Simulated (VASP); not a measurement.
Ge2N: single point with PBE

Ge2N:

```
Ge N
1.0
     4.44488    0.00000    0.00000
    -2.22244    3.84938    0.00000
     0.00000    0.00000    5.08026
Ge N
4 2
Direct
  0.33333 0.66667 0.25000
  0.66667 0.33333 0.75000
  0.00000 0.00000 0.00000
  0.00000 0.00000 0.50000
  0.33333 0.66667 0.75000
  0.66667 0.33333 0.25000
```

The cell was generated, and may not be a known phase.

```yaml
Program: VASP 6.6.1
Task: single point
Functional: PBE
Potentials_or_basis: VASP PAW PBE potentials, release 64 (Ge_d, N)
Cutoff: 520 eV
k_mesh: 12 × 12 × 8
Occupations: gaussian, width 0.1 eV
Spin: no spin polarisation
```

- Pressure: 0.0 GPa
- Band gap on the k mesh: zero (bands 33 and 34 overlap by 2.44 eV)

Levels at points of the mesh, in eV from the Fermi level:
```csv
k point,band 31,band 32,band 33,band 34,band 35,band 36
"(0.00, 0.00, 0.00)",-2.12,-1.47,-1.32,-1.32,-1.26,1.77
"(0.50, 0.00, 0.00)",-2.52,-0.41,0.18,1.36,1.66,1.81
"(0.00, 0.00, 0.50)",-1.72,-1.72,-1.67,-1.67,-1.67,-1.67
"(0.50, 0.00, 0.50)",-0.03,-0.03,0.37,0.37,1.49,1.49
```

Run time: 6.4 min on 1 thread of Intel(R) Xeon(R) Platinum 8259CL CPU @ 2.50GHz (Skylake/Cascade Lake) (shared host), peak memory 0.38 GiB.
